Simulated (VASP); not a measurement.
# V2O5 (P6mm) in VASP: single point with PBE

Aim: the single point of V2O5 with PBE.

All numbers are computed with VASP 6.6.1; they aren't measurements. Logs are shortened: lines on timing, memory, paths and dates and some standing lists are left out, and cuts for length are marked.

## Step 1: The cell of the first run

Symmetry: P6mm, No. 183, hexagonal system. The conventional cell has a = 5.908 Å, b = 5.908 Å, c = 4.713 Å, α = 90.00°, β = 90.00°, γ = 120.00°. Within 2.1 Å of V (site symmetry 3m) lie 4 O at 1.59 to 1.78 Å. Within 2.1 Å of O (site symmetry 3m) lie 1 V at 1.59 Å. O (site symmetry 2mm) has 2 V at 1.78 Å within 2.4 Å.

The cell was generated, and may not be a known phase.

## Step 2: Single point, PBE, collinear spin, antiferromagnetic start

Contents of INCAR:

```
SYSTEM = V2O5
  PREC = Accurate
  ENCUT = 1340
  EDIFF = 1E-6
  ISMEAR = 0
  SIGMA = 0.1
  LREAL = .False.
  LASPH = .True.
  NELM = 200
  ALGO = Normal
  ISIF = 2
  LWAVE = .False.
  LCHARG = .False.
  ISPIN = 2
  MAGMOM = -2 2 0 0 0 0 0
  LORBIT = 11
  LMAXMIX = 4
  GGA = PE
  NBANDS = 41
  GGA_COMPAT = .False.
```

Contents of KPOINTS:

```
regular mesh
0
Gamma
  3 3 4
  0 0 0
```

Contents of POSCAR:

```
V2O5
1.0
    5.9084696056      0.0000000000      0.0000000000
   -2.9542348028      5.1168847760      0.0000000000
    0.0000000000      0.0000000000      4.7133684144
V O
2 5
Direct
    0.3333333333      0.6666666667      0.5715564076
    0.6666666667      0.3333333333      0.5715602228
    0.3333333333      0.6666666667      0.9084718720
   -0.0000002669      0.4999998666      0.4611553594
    0.5000001334      0.4999998666      0.4611553594
    0.5000001334      0.0000002669      0.4611553594
    0.6666666667      0.3333333333      0.9084756892
```

Potentials or basis: VASP PAW PBE potentials, release 64 (V_sv, O_h).

The run is started by

```console
$ cat potpaw_PBE.64/V_sv/POTCAR potpaw_PBE.64/O_h/POTCAR > POTCAR
$ mpirun -np 1 vasp_std > vasp.out
```

OUTCAR:

```text
SYSTEM = V2O5
   PREC = Accurate
   ENCUT = 1340
   EDIFF = 1E-6
   ISMEAR = 0
   LREAL = .False.
   LASPH = .True.
   NELM = 200
   ISIF = 2
   ISPIN = 2
   LORBIT = 11
   GGA = PE

 ion  position               nearest neighbor table
   1  0.333  0.667  0.572-   3 1.59   4 1.78   5 1.78   6 1.78
   2  0.667  0.333  0.572-   7 1.59   4 1.78   6 1.78   5 1.78
   3  0.333  0.667  0.908-   1 1.59
   4  1.000  0.500  0.461-   1 1.78   2 1.78
   5  0.500  0.500  0.461-   1 1.78   2 1.78
   6  0.500  0.000  0.461-   1 1.78   2 1.78
   7  0.667  0.333  0.908-   2 1.59

  LATTYP: Found a hexagonal cell.
 ALAT       =     5.9084696056
 C/A-ratio  =     0.7977308388

  Lattice vectors:

 A1 = (   5.9084696056,   0.0000000000,   0.0000000000)
 A2 = (  -2.9542348028,   5.1168847760,   0.0000000000)
 A3 = (   0.0000000000,   0.0000000000,   4.7133684144)

Analysis of symmetry for initial positions (statically):
=====================================================================
 Subroutine PRICEL returns:
 Original cell was already a primitive cell.

 Routine SETGRP: Setting up the symmetry group for a
 hexagonal supercell.

 Subroutine GETGRP returns: Found 12 space group operations
 (whereof 12 operations were pure point group operations)
 out of a pool of 24 trial point group operations.

The static configuration has the point symmetry C_6v.

Analysis of symmetry for dynamics (positions and initial velocities):
=====================================================================
 Subroutine PRICEL returns:
 Original cell was already a primitive cell.

 Routine SETGRP: Setting up the symmetry group for a
 hexagonal supercell.

 Subroutine GETGRP returns: Found 12 space group operations
 (whereof 12 operations were pure point group operations)
 out of a pool of 24 trial point group operations.

The dynamic configuration has the point symmetry C_6v.

Analysis of structural, dynamic, and magnetic symmetry:
=====================================================================
 Subroutine PRICEL returns:
 Original cell was already a primitive cell.

 Routine SETGRP: Setting up the symmetry group for a
 hexagonal supercell.

 Subroutine GETGRP returns: Found 12 space group operations
 (whereof 12 operations were pure point group operations)
 out of a pool of 24 trial point group operations.

The overall configuration has the point symmetry C_6v.

 Subroutine INISYM returns: Found 12 space group operations
 (whereof 12 operations are pure point group operations),
 and found     1 'primitive' translations

----------------------------------------------------------------------------------------

                                     Primitive cell

  volume of cell :     142.4991

  direct lattice vectors                    reciprocal lattice vectors
     5.908469606  0.000000000  0.000000000     0.169248565  0.097715704  0.000000000
    -2.954234803  5.116884776  0.000000000     0.000000000  0.195431409  0.000000000
     0.000000000  0.000000000  4.713368414     0.000000000  0.000000000  0.212162494

  length of vectors
     5.908469606  5.908469606  4.713368414     0.195431409  0.195431409  0.212162494

  position of ions in fractional coordinates (direct lattice)
     0.333333333  0.666666667  0.571556408
     0.666666667  0.333333333  0.571560223
     0.333333333  0.666666667  0.908471872
     0.999999733  0.499999867  0.461155359
     0.500000133  0.499999867  0.461155359
     0.500000133  0.000000267  0.461155359
     0.666666667  0.333333333  0.908475689

  ion indices of the primitive-cell ions
   primitive index   ion index
                 1           1
                 2           2
                 3           3
                 4           4
                 5           5
                 6           6
                 7           7

----------------------------------------------------------------------------------------

 KPOINTS: regular mesh

Automatic generation of k-mesh.
 Grid dimensions read from file:
 generate k-points for:    3    3    4

 Generating k-lattice:

  Cartesian coordinates                     Fractional coordinates (reciprocal lattice)
     0.056416188  0.032571901  0.000000000     0.333333333 -0.000000000  0.000000000
     0.000000000  0.065143803  0.000000000     0.000000000  0.333333333  0.000000000
     0.000000000  0.000000000  0.053040624     0.000000000  0.000000000  0.250000000

  Length of vectors
     0.065143803  0.065143803  0.053040624

  Shift w.r.t. Gamma in fractional coordinates (k-lattice)
     0.000000000  0.000000000  0.000000000

 Subroutine IBZKPT returns following result:
 ===========================================

 Found      9 irreducible k-points:

 Following reciprocal coordinates:
            Coordinates               Weight
  0.000000  0.000000  0.000000      1.000000
  0.333333  0.000000  0.000000      6.000000
  0.333333  0.333333  0.000000      2.000000
  0.000000  0.000000  0.250000      2.000000
  0.333333  0.000000  0.250000     12.000000
  0.333333  0.333333  0.250000      4.000000
  0.000000  0.000000  0.500000      1.000000
  0.333333  0.000000  0.500000      6.000000
  0.333333  0.333333  0.500000      2.000000
   k-points           NKPTS =      9   k-points in BZ     NKDIM =      9   number of bands    NBANDS=     41
   number of dos      NEDOS =    301   number of ions     NIONS =      7
   total plane-waves  NPLWV = 290304
   dimension x,y,z NGX =    72 NGY =   72 NGZ =   56
   dimension x,y,z NGXF=   144 NGYF=  144 NGZF=  112
   ions per type =               2   5
   NGX,Y,Z   is equivalent  to a cutoff of  20.26, 20.26, 19.75 a.u.
   NGXF,Y,Z  is equivalent  to a cutoff of  40.52, 40.52, 39.50 a.u.
 SYSTEM =  V2O5
   PREC   = accura    normal or accurate (medium, high low for compatibility)
   ISTART =      0    job   : 0-new  1-cont  2-samecut
   ICHARG =      2    charge: 1-file 2-atom 10-const
   ISPIN  =      2    spin polarized calculation?
   LNONCOLLINEAR =      F non collinear calculations
   LSORBIT =      F    spin-orbit coupling
   LASPH  =      T    aspherical Exc in radial PAW
   ENCUT  = 1340.0 eV  98.49 Ry    9.92 a.u.  17.64 17.64 14.07*2*pi/ulx,y,z
   NELM   =    200;   NELMIN=  2; NELMDL= -5     # of ELM steps
   EDIFF  = 0.1E-05   stopping-criterion for ELM
   LREAL  =      F    real-space projection
   EDIFFG = 0.1E-04   stopping-criterion for IOM
   NSW    =      0    number of steps for IOM
   IBRION =     -1    ionic relax: 0-MD 1-quasi-New 2-CG
   NFREE  =      0    steps in history (QN), initial steepest desc. (CG)
   ISIF   =      2    stress and relaxation
   ISYM   =      2    0-nonsym 1-usesym 2-fastsym
   POTIM  = 0.5000    time-step for ionic-motion
   TEBEG  =    0.0;   TEEND  =   0.0 temperature during run
   PSTRESS=    0.0 pullay stress
   NELECT =      56.0000    total number of electrons
   NUPDOWN=      -1.0000    fix difference up-down
   EMIN   =  10.00;   EMAX   =-10.00  energy-range for DOS
   EFERMI =   0.00;   METHOD = LEGACY
   ISMEAR =     0;   SIGMA  =   0.10  broadening in eV -4-tet -1-fermi 0-gaus
   EFERMI_NEDOS =   21; number of points for ismear=-14 and -15
   IALGO  =     38    algorithm
   IMIX   =      4    mixing-type and parameters
     AMIX     =   0.40;   BMIX     =  1.00
     AMIX_MAG =   1.60;   BMIX_MAG =  1.00
  volume/ion in A,a.u.               =      20.36       137.38
  Fermi-wavevector in a.u.,A,eV,Ry     =   1.199132  2.266030 19.564041  1.437916
  Thomas-Fermi vector in A             =   2.335002
   LORBIT       =     11    0 simple, 1 ext, 2 COOP (PROOUT), +10 PAW based schemes
   GGA     = PE    functional components
   LHFCALC =     F    Hartree Fock is set to
   AEXX    =    0.0000 exact exchange contribution
   IVDW    =     0    specifies the selected vdW correction
   LEPSILON=     F    determine dielectric tensor
   LRPA    =     F    only Hartree local field effects (RPA)
 spin polarized calculation
 Gauss-broadening in eV      SIGMA  =   0.10
  energy-cutoff  :     1340.00
  volume of cell :      142.50
 maximum number of plane-waves:     15928
 NGX is ok and might be reduce to    70
   NGX = 35   NGY = 35   NGZ = 29

 number of electron      55.9999999 magnetization      -0.0000000

 number of electron      55.9999999 magnetization       0.0000000

 Free energy of the ion-electron system (eV)
  ---------------------------------------------------
  ext. energy  EPLUGINS =         0.00000000
  ---------------------------------------------------
  free energy    TOTEN  =       -59.07978905 eV

  energy without entropy =      -59.07978905  energy(sigma->0) =      -59.07978905

 E-fermi :  -1.7726     XC(G=0):  -7.2173

 val. band max:       -2.2710790090   @ k =   0.3333   0.3333   0.5000
 cond. band min:       0.4334761665   @ k =   0.3333   0.3333   0.0000
 fundamental gap:      2.7045551755
 Fermi energy:        -1.7726476240

 spin component 1

 k-point     1 :       0.0000    0.0000    0.0000
  band No.  band energies     occupation
      1     -65.7388      1.00000
      2     -65.7324      1.00000
      3     -39.7800      1.00000
      4     -39.7698      1.00000
      5     -39.6826      1.00000
      6     -39.6826      1.00000
[... 32 lines left out ...]
     39       4.5557      0.00000
     40       9.4201      0.00000

 k-point     2 :       0.3333    0.0000    0.0000
  band No.  band energies     occupation
      1     -65.7375      1.00000
      2     -65.7338      1.00000
      3     -39.7781      1.00000
      4     -39.7723      1.00000
      5     -39.6846      1.00000
      6     -39.6666      1.00000
[... 290 lines left out ...]
     39       6.4349      0.00000
     40       7.0291      0.00000

 k-point     9 :       0.3333    0.3333    0.5000
  band No.  band energies     occupation
      1     -65.7357      1.00000
      2     -65.7355      1.00000
      3     -39.7768      1.00000
      4     -39.7765      1.00000
      5     -39.6864      1.00000
      6     -39.6422      1.00000
[... 32 lines left out ...]
     39       6.8916      0.00000
     40       7.4076      0.00000
 Fermi energy:        -1.7726476240

 spin component 2

 k-point     1 :       0.0000    0.0000    0.0000
  band No.  band energies     occupation
      1     -65.7388      1.00000
      2     -65.7324      1.00000
      3     -39.7800      1.00000
      4     -39.7698      1.00000
      5     -39.6826      1.00000
      6     -39.6826      1.00000
[... 32 lines left out ...]
     39       4.5557      0.00000
     40       9.4201      0.00000

 k-point     2 :       0.3333    0.0000    0.0000
  band No.  band energies     occupation
      1     -65.7375      1.00000
      2     -65.7338      1.00000
      3     -39.7781      1.00000
      4     -39.7723      1.00000
      5     -39.6846      1.00000
      6     -39.6666      1.00000
[... 290 lines left out ...]
     39       6.4349      0.00000
     40       7.0291      0.00000

 k-point     9 :       0.3333    0.3333    0.5000
  band No.  band energies     occupation
      1     -65.7358      1.00000
      2     -65.7355      1.00000
      3     -39.7768      1.00000
      4     -39.7764      1.00000
      5     -39.6864      1.00000
      6     -39.6422      1.00000
[... 32 lines left out ...]
     39       6.8916      0.00000
     40       7.4076      0.00000
 [bands above 40 left out]

------------------------ aborting loop because EDIFF is reached ----------------------------------------

  FORCE on cell =-STRESS in cart. coord.  units (eV):
  Direction    XX          YY          ZZ          XY          YZ          ZX
  --------------------------------------------------------------------------------------
  -------------------------------------------------------------------------------------
  Total        0.2872065      0.2872065      0.7641555      0.0000000     -0.0000000      0.0000000
  in kB        3.2291845      3.2291845      8.5917236      0.0000000     -0.0000000      0.0000000
  external PRESSURE =       5.0166975 kB  Pullay stress =       0.0000000 kB

 VOLUME and BASIS-vectors are now :
 -----------------------------------------------------------------------------
  energy-cutoff  :     1340.00
  volume of cell :      142.50
      direct lattice vectors                 reciprocal lattice vectors
     5.908469606  0.000000000  0.000000000     0.169248565  0.097715704  0.000000000
    -2.954234803  5.116884776  0.000000000     0.000000000  0.195431409  0.000000000
     0.000000000  0.000000000  4.713368414     0.000000000  0.000000000  0.212162494

 POSITION                                       TOTAL-FORCE (eV/Angst)
 -----------------------------------------------------------------------------------
     -0.00000      3.41126      2.69396        -0.000000     -0.000000     -0.126736
      2.95423      1.70563      2.69397        -0.000000      0.000000     -0.126736
     -0.00000      3.41126      4.28196        -0.000000     -0.000000      0.173098
      4.43135      2.55844      2.17360         0.000000      0.000000     -0.030908
      1.47712      2.55844      2.17360        -0.000000      0.000000     -0.030908
      2.95423      0.00000      2.17360        -0.000000      0.000000     -0.030908
      2.95423      1.70563      4.28198        -0.000000      0.000000      0.173098
 -----------------------------------------------------------------------------------
    total drift:                                0.000002     -0.000001     -0.002714

  FREE ENERGIE OF THE ION-ELECTRON SYSTEM (eV)
  ---------------------------------------------------
  free  energy   TOTEN  =       -59.0797890492 eV

  energy  without entropy=      -59.0797890492  energy(sigma->0) =      -59.07978905

 total charge

# of ion       s       p       d       tot
------------------------------------------
    1        2.388   6.413   3.280  12.081
    2        2.388   6.413   3.280  12.081
    3        1.086   2.261   0.000   3.347
    4        1.053   2.326   0.000   3.379
    5        1.053   2.326   0.000   3.379
    6        1.053   2.326   0.000   3.379
    7        1.086   2.261   0.000   3.347
--------------------------------------------------
tot         10.107  24.325   6.560  40.991

 magnetization (x)

# of ion       s       p       d       tot
------------------------------------------
    1       -0.000   0.000  -0.000  -0.000
    2        0.000  -0.000   0.000   0.000
    3        0.000   0.000   0.000   0.000
    4        0.000   0.000   0.000   0.000
    5        0.000   0.000   0.000   0.000
    6        0.000   0.000   0.000   0.000
    7       -0.000  -0.000   0.000  -0.000
--------------------------------------------------
tot          0.000   0.000   0.000   0.000
```

It took 6.6 min on 1 thread of Intel Xeon Platinum 8559C (Emerald Rapids), shared host; peak memory 0.95 GiB.

Results:

| Quantity | Value |
| --- | --- |
| Free energy | -59.0798 eV |
| Pressure | 0.5 GPa |
| Largest force | 0.173 eV/Å |
| Band gap on the k mesh | 2.70 eV (least direct gap 2.86 eV) |
| Net moment | 0.00 μB per cell |
| Valence electrons inside the program's atomic spheres | V 12.08; O 3.35, 3.38 (each value once) |

Forces on the atoms (eV/Å):
```
V    0.000  0.000 -0.127
V    0.000  0.000 -0.127
O    0.000  0.000  0.173
O    0.000  0.000 -0.031
O    0.000  0.000 -0.031
O    0.000  0.000 -0.031
O    0.000  0.000  0.173
```

Stress tensor (GPa, compression positive):
```
0.32 0.00 0.00
0.00 0.32 0.00
0.00 0.00 0.86
```

Caveat: the moments typed at the start vanished in this run.
